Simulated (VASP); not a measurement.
# ReP (Fm-3m) in VASP: a series of runs

ReP is run at these levels: PBE; tasks: single point.

Everything below comes from runs of VASP 6.6.1. Logs are shortened: lines on timing, memory, paths and dates and some standing lists are left out, and cuts for length are marked.

### Step 1. The cell of the first run

It takes space group Fm-3m (No. 225, cubic). The conventional cell has a = 4.916 Å, b = 4.916 Å, c = 4.916 Å, α = 90.00°, β = 90.00°, γ = 90.00°. Re (site symmetry m-3m) has 6 P at 2.46 Å within 3.2 Å. P (site symmetry m-3m) has 6 Re at 2.46 Å within 3.2 Å.

### Step 2. Single point, PBE

INCAR

```
  ALGO = Normal
  EDIFF = 1E-6
  ENCUT = 600
  GGA = PE
  GGA_COMPAT = F
  ISIF = 2
  ISMEAR = 0
  LASPH = T
  LCHARG = F
  LREAL = F
  LWAVE = F
  NBANDS = 13
  NELM = 120
  PREC = Accurate
  SIGMA = 0.05
```

KPOINTS

```
k-points
0
Gamma
  12 12 12
```

POSCAR

```
ReP
1.0
    0.0000000000      2.4579799456      2.4579799456
    2.4579799456      0.0000000000      2.4579799456
    2.4579799456      2.4579799456      0.0000000000
Re P
1 1
Direct
    0.5000000000      0.5000000000      0.5000000000
    0.0000000000      0.0000000000      0.0000000000
```

Potentials or basis: VASP PAW PBE potentials, release 64 (Re, P).

On the command line:

```sh
$ cat potpaw_PBE.64/Re/POTCAR potpaw_PBE.64/P/POTCAR > POTCAR
$ mpirun -np 1 vasp_std > vasp.out
```

OUTCAR:

```text
EDIFF = 1E-6
   ENCUT = 600
   GGA = PE
   ISIF = 2
   ISMEAR = 0
   LASPH = T
   LREAL = F
   NELM = 120
   PREC = Accurate

 ion  position               nearest neighbor table
   1  0.500  0.500  0.500-   2 2.46   2 2.46   2 2.46   2 2.46   2 2.46   2 2.46
   2  0.000  0.000  0.000-   1 2.46   1 2.46   1 2.46   1 2.46   1 2.46   1 2.46

  LATTYP: Found a face centered cubic cell.
 ALAT       =     4.9159598912

  Lattice vectors:

 A1 = (   0.0000000000,   2.4579799456,   2.4579799456)
 A2 = (   2.4579799456,   0.0000000000,   2.4579799456)
 A3 = (   2.4579799456,   2.4579799456,   0.0000000000)

Analysis of symmetry for initial positions (statically):
=====================================================================
 Subroutine PRICEL returns:
 Original cell was already a primitive cell.

 Routine SETGRP: Setting up the symmetry group for a
 face centered cubic supercell.

 Subroutine GETGRP returns: Found 48 space group operations
 (whereof 48 operations were pure point group operations)
 out of a pool of 48 trial point group operations.

The static configuration has the point symmetry O_h .

Analysis of symmetry for dynamics (positions and initial velocities):
=====================================================================
 Subroutine PRICEL returns:
 Original cell was already a primitive cell.

 Routine SETGRP: Setting up the symmetry group for a
 face centered cubic supercell.

 Subroutine GETGRP returns: Found 48 space group operations
 (whereof 48 operations were pure point group operations)
 out of a pool of 48 trial point group operations.

The dynamic configuration has the point symmetry O_h .

 Subroutine INISYM returns: Found 48 space group operations
 (whereof 48 operations are pure point group operations),
 and found     1 'primitive' translations

----------------------------------------------------------------------------------------

                                     Primitive cell

  volume of cell :      29.7006

  direct lattice vectors                    reciprocal lattice vectors
     0.000000000  2.457979946  2.457979946    -0.203419072  0.203419072  0.203419072
     2.457979946  0.000000000  2.457979946     0.203419072 -0.203419072  0.203419072
     2.457979946  2.457979946  0.000000000     0.203419072  0.203419072 -0.203419072

  length of vectors
     3.476108575  3.476108575  3.476108575     0.352332168  0.352332168  0.352332168

  position of ions in fractional coordinates (direct lattice)
     0.500000000  0.500000000  0.500000000
     0.000000000  0.000000000  0.000000000

[... 88 lines left out ...]
   NUPDOWN=      -1.0000    fix difference up-down
   EMIN   =  10.00;   EMAX   =-10.00  energy-range for DOS
   EFERMI =   0.00;   METHOD = LEGACY
   ISMEAR =     0;   SIGMA  =   0.05  broadening in eV -4-tet -1-fermi 0-gaus
   EFERMI_NEDOS =   21; number of points for ismear=-14 and -15
   IALGO  =     38    algorithm
   IMIX   =      4    mixing-type and parameters
     AMIX     =   0.40;   BMIX     =  1.00
     AMIX_MAG =   1.60;   BMIX_MAG =  1.00
  volume/ion in A,a.u.               =      14.85       100.21
  Fermi-wavevector in a.u.,A,eV,Ry     =   1.210264  2.287068 19.928995  1.464740
  Thomas-Fermi vector in A             =   2.345816
   LORBIT       =      0    0 simple, 1 ext, 2 COOP (PROOUT), +10 PAW based schemes
   GGA     = PE    functional components
   LHFCALC =     F    Hartree Fock is set to
   AEXX    =    0.0000 exact exchange contribution
   IVDW    =     0    specifies the selected vdW correction
   LEPSILON=     F    determine dielectric tensor
   LRPA    =     F    only Hartree local field effects (RPA)
 non-spin polarized calculation
 Gauss-broadening in eV      SIGMA  =   0.05
  energy-cutoff  :      600.00
  volume of cell :       29.70
 maximum number of plane-waves:      1004
   NGX = 13   NGY = 13   NGZ = 13

 number of electron      12.0000001 magnetization

 Free energy of the ion-electron system (eV)
  ---------------------------------------------------
  ext. energy  EPLUGINS =         0.00000000
  ---------------------------------------------------
  free energy    TOTEN  =       -16.55981442 eV

  energy without entropy =      -16.55682672  energy(sigma->0) =      -16.55832057

 E-fermi :   9.0003     XC(G=0): -12.4059

 val. band max:        8.9863864718   @ k =   0.5000   0.2500   0.0000
 cond. band min:       9.0131807504   @ k =   0.3333   0.0833   0.0000
 fundamental gap:      0.0267942786
 Fermi energy:         9.0002715256

 k-point     1 :       0.0000    0.0000    0.0000
  band No.  band energies     occupation
      1      -5.6044      2.00000
      2       6.1703      2.00000
      3       6.1703      2.00000
      4       6.1703      2.00000
      5       6.5862      2.00000
      6       6.5862      2.00000
      7       8.7098      2.00000
      8       8.7098      2.00000
      9       8.7098      2.00000
     10      15.0543      0.00000
     11      17.9889      0.00000
     12      22.4707      0.00000
     13      22.4707      0.00000
[... 354 lines left out ...]
  band No.  band energies     occupation
      1      -2.4050      2.00000
      2       0.9241      2.00000
      3       3.4273      2.00000
      4       3.6549      2.00000
      5       8.5337      2.00000
      6       8.6148      2.00000
      7       9.1881      0.00000
      8      12.4989      0.00000
      9      13.9224      0.00000
     10      14.0450      0.00000
     11      17.6140      0.00000
     12      18.1490      0.00000
     13      19.8267      0.00000

 [... further k-points ...]

------------------------ aborting loop because EDIFF is reached ----------------------------------------

  FORCE on cell =-STRESS in cart. coord.  units (eV):
  Direction    XX          YY          ZZ          XY          YZ          ZX
  --------------------------------------------------------------------------------------
  -------------------------------------------------------------------------------------
  Total        0.1654788      0.1654788      0.1654788      0.0000000     -0.0000000      0.0000000
  in kB        8.9266362      8.9266362      8.9266362      0.0000000     -0.0000000      0.0000000
  external PRESSURE =       8.9266362 kB  Pullay stress =       0.0000000 kB

 VOLUME and BASIS-vectors are now :
 -----------------------------------------------------------------------------
  energy-cutoff  :      600.00
  volume of cell :       29.70
      direct lattice vectors                 reciprocal lattice vectors
     0.000000000  2.457979946  2.457979946    -0.203419072  0.203419072  0.203419072
     2.457979946  0.000000000  2.457979946     0.203419072 -0.203419072  0.203419072
     2.457979946  2.457979946  0.000000000     0.203419072  0.203419072 -0.203419072

 POSITION                                       TOTAL-FORCE (eV/Angst)
 -----------------------------------------------------------------------------------
      2.45798      2.45798      2.45798        -0.000000     -0.000000     -0.000000
      0.00000      0.00000      0.00000         0.000000      0.000000      0.000000
 -----------------------------------------------------------------------------------
    total drift:                                0.000000      0.000000      0.000000

  FREE ENERGIE OF THE ION-ELECTRON SYSTEM (eV)
  ---------------------------------------------------
  free  energy   TOTEN  =       -16.5598144219 eV

  energy  without entropy=      -16.5568267232  energy(sigma->0) =      -16.55832057
```

OSZICAR:

```text
N       E                     dE             d eps       ncg     rms          rms(c)
DAV:   1     0.254021331749E+02    0.25402E+02   -0.59872E+03  3086   0.109E+03
DAV:   2    -0.163813481413E+02   -0.41783E+02   -0.38785E+02  3166   0.217E+02
DAV:   3    -0.174693523446E+02   -0.10880E+01   -0.10811E+01  2686   0.362E+01
DAV:   4    -0.174742156542E+02   -0.48633E-02   -0.48498E-02  2838   0.173E+00
DAV:   5    -0.174743016284E+02   -0.85974E-04   -0.85959E-04  2576   0.217E-01    0.293E+01
DAV:   6    -0.166305669474E+02    0.84373E+00   -0.38274E+00  3153   0.418E+01    0.856E+00
DAV:   7    -0.165792722535E+02    0.51295E-01   -0.30749E-01  3142   0.103E+01    0.688E+00
DAV:   8    -0.165602994796E+02    0.18973E-01   -0.55598E-02  3233   0.478E+00    0.370E-01
DAV:   9    -0.165598523536E+02    0.44713E-03   -0.17828E-03  3011   0.785E-01    0.242E-01
DAV:  10    -0.165598208577E+02    0.31496E-04   -0.32376E-04  3143   0.305E-01    0.138E-02
DAV:  11    -0.165598167095E+02    0.41482E-05   -0.11073E-05  2838   0.263E-02    0.110E-02
DAV:  12    -0.165598147659E+02    0.19436E-05   -0.39457E-07  1516   0.222E-02    0.226E-03
DAV:  13    -0.165598144219E+02    0.34393E-06   -0.33046E-07  1221   0.605E-03
   1 F= -.16559814E+02 E0= -.16558321E+02  d E =-.298770E-02
```

stdout:

```text
POSCAR found type information on POSCAR ReP
 POSCAR found :  2 types and       2 ions
 scaLAPACK will be used
 LDA part: xc-table for (Slater+PW92), standard interpolation
 POSCAR, INCAR and KPOINTS ok, starting setup
 FFT: planning ... GRIDC
 FFT: planning ... GRID_SOFT
 FFT: planning ... GRID
 WAVECAR not read
 entering main loop
```

It took 60 s on 1 thread of Intel Xeon 8259CL, shared host; peak memory 0.18 GiB.

Results:

* Free energy: -16.5598 eV
* Pressure: 0.9 GPa
* Band gap on the k mesh: zero (bands 6 and 7 overlap by 0.80 eV)

Caveat: spin-orbit coupling is left out, which moves the levels of the heavy elements.

(Continued in part 2 of 2.)

The gap in the log of VASP goes by the Fermi energy; the results here count the filled bands.